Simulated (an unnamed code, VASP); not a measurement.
**HfS2 in VASP and in the unnamed code**

```
CELL_PARAMETERS angstrom
3.79826 0.00000 0.00000
-1.89913 3.28939 0.00000
0.00000 0.00000 6.84203
ATOMIC_POSITIONS crystal
Hf 0.00000 0.00000 0.00000
S 0.66667 0.33333 0.78862
S 0.33333 0.66667 0.21138
```

Change from the starting cell: mode 6 frozen in at +0.000 Å, equal normal strain along x and y +0.0400.

Alike in both runs: task single point; functional PBE; k mesh 9 × 9 × 4; occupations gaussian, width 0.05 eV; no spin polarisation.

```csv
,VASP,unnamed code
version,VASP 6.6.1,unnamed code
potentials or method,"VASP PAW PBE potentials, release 64 (Hf_pv, S), cutoff 500 eV","scalar-relativistic, plane waves, PAW"
valence electrons in the cell,22,38
```

The unnamed code gave:

```
gap on the k mesh at the Fermi level (eV)                     : 1.53
least direct gap on the mesh (eV)                             : 2.03
pressure (GPa)                                                : -5.8
traceless stress, the component that is largest in VASP (GPa) : 2.13
rms of the force components (eV/Å)                            : 0.316
```

Problem. What did VASP give for the same quantities?

Solution. gap on the k mesh at the Fermi level (eV): 1.53; least direct gap on the mesh (eV): 2.03; pressure (GPa): -6.2; traceless stress, the component that is largest in VASP (GPa): 2.22; rms of the force components (eV/Å): 0.345.

Atom by atom the forces differ by 0.029 eV/Å (rms over components). VASP's potentials hold 22 valence electrons a cell and the unnamed code's 38, so a difference there can come from the potentials and not from the codes.

Spin-orbit coupling is off throughout.

Cost of the runs:

|  | VASP | unnamed code |
| --- | --- | --- |
| wall time | not given | 9.8 s |
| run on | 1 core | 1 thread |
| processor | Intel Xeon 6975P-C (Granite Rapids) | Arm Neoverse N1 |
| launch command | `mpirun -np 1 vasp_std > vasp.out` | `dft run input.yaml --threads 1 --pin off --max-ram 2048MiB --backend cpu --events-out ev --progress --plain --runs-dir out` |

Each time is that of a single run on a host shared with other jobs, which can slow it. A run may also have computed things that aren't shown. The unnamed code was a development build. These times show the scale of the cost.
